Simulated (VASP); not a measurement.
# AlCo3 (Im-3m) in VASP: a series of runs

Runs on AlCo3. Level: PBE. Tasks: single point, relaxation of cell and atoms.

Everything below comes from runs of VASP 6.6.1. Logs are shortened: lines on timing, memory, paths and dates and some standing lists are left out, and cuts for length are marked.

## Step 1: The cell of the first run

It takes space group Im-3m (No. 229, cubic). Conventional cell: a = 4.741 Å, b = 4.741 Å, c = 4.741 Å, α = 90.00°, β = 90.00°, γ = 90.00°. Within 3.1 Å of Al (site symmetry m-3m) lie 6 Co at 2.37 Å. Within 3.1 Å of Co (site symmetry 4/mmm) lie 2 Al at 2.37 Å and 4 Co at 2.37 Å.

The cell was generated, and may not be a known phase.

## Step 2: Single point, PBE, collinear spin, ferromagnetic start

Contents of INCAR:

```
SYSTEM = AlCo3
PREC     = Accurate       ! precision mode
ENCUT    = 600            ! plane-wave cutoff, eV
EDIFF    = 1E-6           ! SCF threshold, eV
ISMEAR   = 0              ! smearing method
SIGMA    = 0.1            ! smearing width, eV
LREAL    = .FALSE.        ! projectors in reciprocal space
LASPH    = .TRUE.         ! aspherical terms in the spheres
NELM     = 200            ! most SCF steps
ALGO     = Normal         ! electronic algorithm
ISIF     = 2              ! what is computed and relaxed
LWAVE    = .FALSE.        ! write WAVECAR
LCHARG   = .FALSE.        ! write CHGCAR
ISPIN    = 2              ! spin polarisation
MAGMOM   = 0 3 3 3        ! initial moments
LORBIT   = 11             ! projections on sites
LMAXMIX  = 4              ! l up to which the mixer works
GGA      = PE             ! functional
NBANDS   = 27             ! bands
GGA_COMPAT= .FALSE.
```

Contents of KPOINTS:

```
Automatic mesh
0
G
  6 6 6
  0 0 0
```

Contents of POSCAR:

```
AlCo3
1.0
   -2.3704882985      2.3704882985      2.3704882985
    2.3704882985     -2.3704882985      2.3704882985
    2.3704882985      2.3704882985     -2.3704882985
Al Co
1 3
Direct
    0.0000000000      0.0000000000      0.0000000000
    0.0000000000      0.5000000000      0.5000000000
    0.5000000000      0.0000000000      0.5000000000
    0.5000000000      0.5000000000      0.0000000000
```

Potentials or basis: VASP PAW PBE potentials, release 64 (Al, Co).

Run with:

```sh
$ cat potpaw_PBE.64/Al/POTCAR potpaw_PBE.64/Co/POTCAR > POTCAR
$ mpirun -np 1 vasp_std > vasp.out
```

OUTCAR:

```text
SYSTEM = AlCo3
   PREC = Accurate
   ENCUT = 600
   EDIFF = 1E-6
   ISMEAR = 0
   LREAL = .FALSE.
   LASPH = .TRUE.
   NELM = 200
   ISIF = 2
   ISPIN = 2
   LORBIT = 11
   GGA = PE

 ion  position               nearest neighbor table
   1  0.000  0.000  0.000-   2 2.37   3 2.37   4 2.37   2 2.37   3 2.37   4 2.37
   2  0.000  0.500  0.500-   1 2.37   3 2.37   4 2.37   1 2.37   4 2.37   3 2.37
   3  0.500  0.000  0.500-   1 2.37   2 2.37   4 2.37   4 2.37   1 2.37   2 2.37
   4  0.500  0.500  0.000-   1 2.37   2 2.37   3 2.37   3 2.37   2 2.37   1 2.37

  LATTYP: Found a body centered cubic cell.
 ALAT       =     4.7409765970

  Lattice vectors:

 A1 = (  -2.3704882985,   2.3704882985,   2.3704882985)
 A2 = (   2.3704882985,  -2.3704882985,   2.3704882985)
 A3 = (   2.3704882985,   2.3704882985,  -2.3704882985)

Analysis of symmetry for initial positions (statically):
=====================================================================
 Subroutine PRICEL returns:
 Original cell was already a primitive cell.

 Routine SETGRP: Setting up the symmetry group for a
 body centered cubic supercell.

 Subroutine GETGRP returns: Found 48 space group operations
 (whereof 48 operations were pure point group operations)
 out of a pool of 48 trial point group operations.

The static configuration has the point symmetry O_h .

Analysis of symmetry for dynamics (positions and initial velocities):
=====================================================================
 Subroutine PRICEL returns:
 Original cell was already a primitive cell.

 Routine SETGRP: Setting up the symmetry group for a
 body centered cubic supercell.

 Subroutine GETGRP returns: Found 48 space group operations
 (whereof 48 operations were pure point group operations)
 out of a pool of 48 trial point group operations.

The dynamic configuration has the point symmetry O_h .

Analysis of structural, dynamic, and magnetic symmetry:
=====================================================================
 Subroutine PRICEL returns:
 Original cell was already a primitive cell.

 Routine SETGRP: Setting up the symmetry group for a
 body centered cubic supercell.

 Subroutine GETGRP returns: Found 48 space group operations
 (whereof 48 operations were pure point group operations)
 out of a pool of 48 trial point group operations.

The overall configuration has the point symmetry O_h .

 Subroutine INISYM returns: Found 48 space group operations
 (whereof 48 operations are pure point group operations),
 and found     1 'primitive' translations

----------------------------------------------------------------------------------------

                                     Primitive cell

  volume of cell :      53.2811

  direct lattice vectors                    reciprocal lattice vectors
    -2.370488299  2.370488299  2.370488299     0.000000000  0.210927006  0.210927006
     2.370488299 -2.370488299  2.370488299     0.210927006  0.000000000  0.210927006
     2.370488299  2.370488299 -2.370488299     0.210927006  0.210927006  0.000000000

  length of vectors
     4.105806172  4.105806172  4.105806172     0.298295833  0.298295833  0.298295833

  position of ions in fractional coordinates (direct lattice)
     0.000000000  0.000000000  0.000000000
     0.000000000  0.500000000  0.500000000
     0.500000000  0.000000000  0.500000000
     0.500000000  0.500000000  0.000000000

  ion indices of the primitive-cell ions
   primitive index   ion index
                 1           1
                 2           2
                 3           3
                 4           4

----------------------------------------------------------------------------------------

 KPOINTS: Automatic mesh

Automatic generation of k-mesh.
 Grid dimensions read from file:
 generate k-points for:    6    6    6

 Generating k-lattice:

  Cartesian coordinates                     Fractional coordinates (reciprocal lattice)
     0.000000000  0.035154501  0.035154501     0.166666667  0.000000000  0.000000000
     0.035154501  0.000000000  0.035154501     0.000000000  0.166666667  0.000000000
     0.035154501  0.035154501  0.000000000     0.000000000  0.000000000  0.166666667

  Length of vectors
     0.049715972  0.049715972  0.049715972

  Shift w.r.t. Gamma in fractional coordinates (k-lattice)
     0.000000000  0.000000000  0.000000000

 Subroutine IBZKPT returns following result:
 ===========================================

 Found     16 irreducible k-points:

 Following reciprocal coordinates:
            Coordinates               Weight
  0.000000  0.000000  0.000000      1.000000
  0.166667  0.000000  0.000000     12.000000
  0.333333  0.000000  0.000000     12.000000
  0.500000  0.000000  0.000000      6.000000
  0.166667  0.166667  0.000000     24.000000
  0.333333  0.166667  0.000000     48.000000
[... 8 lines left out ...]
  0.500000  0.500000  0.333333     12.000000
  0.500000  0.500000  0.500000      1.000000
   k-points           NKPTS =     16   k-points in BZ     NKDIM =     16   number of bands    NBANDS=     27
   number of dos      NEDOS =    301   number of ions     NIONS =      4
   total plane-waves  NPLWV =  46656
   dimension x,y,z NGX =    36 NGY =   36 NGZ =   36
   dimension x,y,z NGXF=    72 NGYF=   72 NGZF=   72
   ions per type =               1   3
   NGX,Y,Z   is equivalent  to a cutoff of  14.58, 14.58, 14.58 a.u.
   NGXF,Y,Z  is equivalent  to a cutoff of  29.15, 29.15, 29.15 a.u.
 SYSTEM =  AlCo3
   PREC   = accura    normal or accurate (medium, high low for compatibility)
   ISTART =      0    job   : 0-new  1-cont  2-samecut
   ICHARG =      2    charge: 1-file 2-atom 10-const
   ISPIN  =      2    spin polarized calculation?
   LNONCOLLINEAR =      F non collinear calculations
   LSORBIT =      F    spin-orbit coupling
   LASPH  =      T    aspherical Exc in radial PAW
   ENCUT  =  600.0 eV  44.10 Ry    6.64 a.u.   8.20  8.20  8.20*2*pi/ulx,y,z
   NELM   =    200;   NELMIN=  2; NELMDL= -5     # of ELM steps
   EDIFF  = 0.1E-05   stopping-criterion for ELM
   LREAL  =      F    real-space projection
   EDIFFG = 0.1E-04   stopping-criterion for IOM
   NSW    =      0    number of steps for IOM
   IBRION =     -1    ionic relax: 0-MD 1-quasi-New 2-CG
   NFREE  =      0    steps in history (QN), initial steepest desc. (CG)
   ISIF   =      2    stress and relaxation
   ISYM   =      2    0-nonsym 1-usesym 2-fastsym
   POTIM  = 0.5000    time-step for ionic-motion
   TEBEG  =    0.0;   TEEND  =   0.0 temperature during run
   PSTRESS=    0.0 pullay stress
   NELECT =      30.0000    total number of electrons
   NUPDOWN=      -1.0000    fix difference up-down
   EMIN   =  10.00;   EMAX   =-10.00  energy-range for DOS
   EFERMI =   0.00;   METHOD = LEGACY
   ISMEAR =     0;   SIGMA  =   0.10  broadening in eV -4-tet -1-fermi 0-gaus
   EFERMI_NEDOS =   21; number of points for ismear=-14 and -15
   IALGO  =     38    algorithm
   IMIX   =      4    mixing-type and parameters
     AMIX     =   0.40;   BMIX     =  1.00
     AMIX_MAG =   1.60;   BMIX_MAG =  1.00
  volume/ion in A,a.u.               =      13.32        89.89
  Fermi-wavevector in a.u.,A,eV,Ry     =   1.351836  2.554600 24.864121  1.827461
  Thomas-Fermi vector in A             =   2.479225
   LORBIT       =     11    0 simple, 1 ext, 2 COOP (PROOUT), +10 PAW based schemes
   GGA     = PE    functional components
   LHFCALC =     F    Hartree Fock is set to
   AEXX    =    0.0000 exact exchange contribution
   IVDW    =     0    specifies the selected vdW correction
   LEPSILON=     F    determine dielectric tensor
   LRPA    =     F    only Hartree local field effects (RPA)
 spin polarized calculation
 Gauss-broadening in eV      SIGMA  =   0.10
  energy-cutoff  :      600.00
  volume of cell :       53.28
 maximum number of plane-waves:      1830
 NGX is ok and might be reduce to    36
   NGX = 17   NGY = 17   NGZ = 17

 number of electron      30.0000003 magnetization       4.2898775

 Free energy of the ion-electron system (eV)
  ---------------------------------------------------
  ext. energy  EPLUGINS =         0.00000000
  ---------------------------------------------------
  free energy    TOTEN  =       -22.77317815 eV

  energy without entropy =      -22.75586274  energy(sigma->0) =      -22.76452045

 E-fermi :   8.3190     XC(G=0): -11.8371

 val. band max:        8.3031183888   @ k =   0.3333   0.0000   0.0000
 cond. band min:       8.3528810602   @ k =  -0.1667   0.1667   0.1667
 fundamental gap:      0.0497626714
 Fermi energy:         8.3189608558

 spin component 1

 k-point     1 :       0.0000    0.0000    0.0000
  band No.  band energies     occupation
      1      -0.8191      1.00000
      2       4.0770      1.00000
      3       4.0770      1.00000
      4       4.0770      1.00000
      5       4.7437      1.00000
      6       4.7437      1.00000
[... 19 lines left out ...]
     26      16.7032      0.00000
     27      17.1906      0.00000
[... 426 lines left out ...]
      4       4.8782      1.00000
      5       4.9032      1.00000
      6       4.9032      1.00000
[... 19 lines left out ...]
     26      21.0427      0.00000
     27      21.0427      0.00000
 Fermi energy:         8.3189608558

 spin component 2

 k-point     1 :       0.0000    0.0000    0.0000
  band No.  band energies     occupation
      1      -0.7890      1.00000
      2       5.3005      1.00000
      3       5.3005      1.00000
      4       5.3005      1.00000
      5       5.6750      1.00000
      6       5.6750      1.00000
[... 19 lines left out ...]
     26      17.2114      0.00000
     27      17.7130      0.00000
[... 427 lines left out ...]
      5       5.7889      1.00000
      6       5.7889      1.00000
[... 19 lines left out ...]
     26      21.2934      0.00000
     27      21.2934      0.00000

------------------------ aborting loop because EDIFF is reached ----------------------------------------

  FORCE on cell =-STRESS in cart. coord.  units (eV):
  Direction    XX          YY          ZZ          XY          YZ          ZX
  --------------------------------------------------------------------------------------
  -------------------------------------------------------------------------------------
  Total       -0.2199300     -0.2199300     -0.2199300     -0.0000000     -0.0000000      0.0000000
  in kB       -6.6133516     -6.6133516     -6.6133516     -0.0000000     -0.0000000      0.0000000
  external PRESSURE =      -6.6133516 kB  Pullay stress =       0.0000000 kB

 VOLUME and BASIS-vectors are now :
 -----------------------------------------------------------------------------
  energy-cutoff  :      600.00
  volume of cell :       53.28
      direct lattice vectors                 reciprocal lattice vectors
    -2.370488299  2.370488299  2.370488299     0.000000000  0.210927006  0.210927006
     2.370488299 -2.370488299  2.370488299     0.210927006  0.000000000  0.210927006
     2.370488299  2.370488299 -2.370488299     0.210927006  0.210927006  0.000000000

 POSITION                                       TOTAL-FORCE (eV/Angst)
 -----------------------------------------------------------------------------------
      0.00000      0.00000      0.00000         0.000000     -0.000000      0.000000
      2.37049      0.00000      0.00000         0.000000     -0.000000      0.000000
      0.00000      2.37049      0.00000        -0.000000      0.000000     -0.000000
      0.00000      0.00000      2.37049         0.000000      0.000000      0.000000
 -----------------------------------------------------------------------------------
    total drift:                                0.000000      0.000000     -0.000000

  FREE ENERGIE OF THE ION-ELECTRON SYSTEM (eV)
  ---------------------------------------------------
  free  energy   TOTEN  =       -22.7731781496 eV

  energy  without entropy=      -22.7558627440  energy(sigma->0) =      -22.76452045

 total charge

# of ion       s       p       d       tot
------------------------------------------
    1        0.444   0.379   0.000   0.823
    2        0.485   0.385   7.348   8.218
    3        0.485   0.385   7.348   8.218
    4        0.485   0.385   7.348   8.218
--------------------------------------------------
tot          1.898   1.535  22.044  25.476

 magnetization (x)

# of ion       s       p       d       tot
------------------------------------------
    1        0.001  -0.020   0.000  -0.019
    2        0.004  -0.000   1.459   1.463
    3        0.004  -0.000   1.459   1.463
    4        0.004  -0.000   1.459   1.463
--------------------------------------------------
tot          0.012  -0.021   4.378   4.369
```

Wall time 1.9 min (1 thread of Oxide Virtual Turin-like, shared host); peak memory 0.22 GiB.

What came out:

* Free energy: -22.7732 eV
* Pressure: -0.7 GPa
* Net moment: 4.29 μB per cell
* Site moments: Al -0.02; Co +1.46 μB
* Valence electrons inside the program's atomic spheres: Al 0.82; Co 8.22

Levels at points of the mesh, in eV from the Fermi level:
Spin up:
| k point | band 14 | band 15 | band 16 | band 17 | band 18 | band 19 | band 20 | band 21 |
| --- | --- | --- | --- | --- | --- | --- | --- | --- |
| (0.00, 0.00, 0.00) | -1.19 | -1.19 | 0.24 | 2.18 | 2.18 | 2.18 | 4.54 | 4.54 |
| (0.50, 0.00, 0.00) | -1.56 | -1.39 | -1.27 | -1.23 | 1.93 | 2.24 | 2.83 | 3.82 |
| (0.50, 0.50, 0.50) | -1.55 | -1.55 | -1.18 | -1.18 | -1.18 | 2.12 | 2.12 | 2.18 |
Spin down:
| k point | band 10 | band 11 | band 12 | band 13 | band 14 | band 15 | band 16 | band 17 |
| --- | --- | --- | --- | --- | --- | --- | --- | --- |
| (0.00, 0.00, 0.00) | 0.10 | 0.10 | 0.10 | 0.81 | 0.81 | 0.81 | 1.47 | 2.13 |
| (0.50, 0.00, 0.00) | -1.25 | -1.04 | -0.57 | -0.45 | -0.14 | 0.12 | 0.52 | 0.65 |
| (0.50, 0.50, 0.50) | -1.91 | -0.70 | -0.70 | -0.16 | -0.16 | -0.16 | 0.78 | 0.78 |

## Step 3: Relaxation of cell and atoms, PBE, collinear spin, ferromagnetic start

Contents of INCAR:

```
ALGO = Normal
EDIFF = 1E-7
EDIFFG = -0.04
ENCUT = 600
GGA = PE
GGA_COMPAT = F
IBRION = 2
ISIF = 3
ISMEAR = 0
ISPIN = 2
LASPH = T
LCHARG = F
LMAXMIX = 4
LORBIT = 11
LREAL = F
LWAVE = F
MAGMOM = 0 3 3 3
NELM = 200
NELMIN = 4
NSW = 90
PREC = Accurate
SIGMA = 0.1
```

Contents of KPOINTS:

```
k-points
0
Gamma
  6 6 6
```

Contents of POSCAR:

```
AlCo3
1.0
   -2.3719559200      2.3719559200      2.3719559200
    2.3719559200     -2.3719559200      2.3719559200
    2.3719559200      2.3719559200     -2.3719559200
Al Co
1 3
Direct
    0.0000000000      0.0000000000      0.0000000000
    0.0000000000      0.5000000000      0.5000000000
    0.5000000000      0.0000000000      0.5000000000
    0.5000000000      0.5000000000      0.0000000000
```

Potentials or basis: VASP PAW PBE potentials, release 64 (Al, Co).

Run with:

```sh
$ cat potpaw_PBE.64/Al/POTCAR potpaw_PBE.64/Co/POTCAR > POTCAR
$ mpirun -np 1 vasp_std > vasp.out
```

Wall time 4.8 min (1 thread of Oxide Virtual Turin-like, shared host); peak memory 0.22 GiB.

It converged, with:

```
Free energy                                           : -22.7737 eV
Relaxed volume                                        : 13.26 Å³/atom
Relaxed cell                                          : a = 4.099 Å, b = 4.099 Å, c = 4.099 Å, α = 109.47°, β = 109.47°, γ = 109.47°
Space group after relaxing (to 0.1 Å)                 : Im-3m (No. 229)
Energy gained by relaxing                             : 0.2 meV/atom
Ionic steps                                           : 3
Pressure after relaxing                               : 0.0 GPa
Net moment                                            : 4.28 μB per cell
Site moments                                          : Al -0.02; Co +1.46 μB
Valence electrons inside the program's atomic spheres : Al 0.82; Co 8.22
```

The path:
```
step  energy change (eV)  largest force (eV/Å)  pressure (GPa)  volume (Å³)
   1              0.0000                0.0000           -0.86        53.38
   2             -0.0007                0.0000            0.50        52.83
   3             -0.0010                0.0000            0.01        53.02
```

Final structure:
```
Al Co
1.0
    -2.36663    2.36663    2.36663
     2.36663   -2.36663    2.36663
     2.36663    2.36663   -2.36663
Al Co
1 3
Direct
  0.00000 0.00000 0.00000
  0.00000 0.50000 0.50000
  0.50000 0.00000 0.50000
  0.50000 0.50000 0.00000
```

Levels at points of the mesh, in eV from the Fermi level:
Spin up:
| k point | band 15 | band 16 | band 17 | band 18 | band 19 | band 20 |
| --- | --- | --- | --- | --- | --- | --- |
| (0.00, 0.00, 0.00) | -1.19 | 0.25 | 2.19 | 2.19 | 2.19 | 4.56 |
| (0.50, 0.00, 0.00) | -1.39 | -1.27 | -1.23 | 1.95 | 2.25 | 2.84 |
| (0.50, 0.50, 0.50) | -1.55 | -1.18 | -1.18 | -1.18 | 2.14 | 2.14 |
Spin down:
```csv
k point,band 11,band 12,band 13,band 14,band 15,band 16
"(0.00, 0.00, 0.00)",0.10,0.10,0.81,0.81,0.81,1.49
"(0.50, 0.00, 0.00)",-1.05,-0.57,-0.45,-0.15,0.12,0.52
"(0.50, 0.50, 0.50)",-0.70,-0.70,-0.16,-0.16,-0.16,0.78
```

(Continued in part 2 of 2.)
